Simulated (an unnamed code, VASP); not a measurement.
## Mg2Cd3Te: VASP beside the unnamed code

```
CELL_PARAMETERS angstrom
5.98812 0.00000 0.00000
-2.99406 5.18586 0.00000
0.00000 0.00000 4.20587
ATOMIC_POSITIONS crystal
Mg 0.66667 0.33333 0.96314
Mg 0.33333 0.66667 0.96314
Cd 0.50000 0.50000 0.45952
Cd 0.50000 0.00000 0.45952
Cd 0.00000 0.50000 0.45952
Te 0.00000 0.00000 0.88881
```

Change from the starting cell: species swapped into the ErCo3Ge2 type (P6mm, No. 183).

Alike in both runs: task relaxation of cell and atoms; functional PBE; k mesh 3 × 3 × 4; occupations gaussian, width 0.1 eV; no spin polarisation.

```csv
,VASP,unnamed code
version,VASP 6.6.1,unnamed code
potentials or method,"VASP PAW PBE potentials, release 64 (Mg, Cd, Te), cutoff 600 eV","scalar-relativistic, plane waves, PAW"
valence electrons in the cell,46,96
```

|  | VASP | unnamed code | unnamed code less VASP |
| --- | --- | --- | --- |
| gap on the k mesh at the Fermi level, each at its own relaxed structure (eV) | none | none | - |
| relaxed volume (Å³/atom) | 26.14 | 26.10 | -0.043 |
| relaxed cell length with the largest relative difference (Å) | 6.117 | 6.113 | -0.0042 |

A gap of «none» marks a metal or a gap that the smearing closes. VASP's potentials hold 46 valence electrons a cell and the unnamed code's 96, so a difference there can come from the potentials and not from the codes.

The k mesh is coarse, so the values compare programs but aren't converged. Neither program's run includes spin-orbit coupling. Noted on VASP's run: the volume moved by over 15 %.

Cost of the runs:

|  | VASP | unnamed code |
| --- | --- | --- |
| wall time | not given | 54 s |
| run on | 1 core | 1 thread |
| processor | Intel Xeon 6975P-C (Granite Rapids) | Intel Xeon at 2.7 GHz |
| launch command | `mpirun -np 1 vasp_std > vasp.out` | `dft run input.yaml --threads 1 --pin off --max-ram 2560MiB --backend cpu --events-out ev --progress --plain --runs-dir out` |

Each time is that of a single run on a shared host, so it is rough. The unnamed code's time covers its whole relaxation, of 8 steps. The unnamed code was a development build.
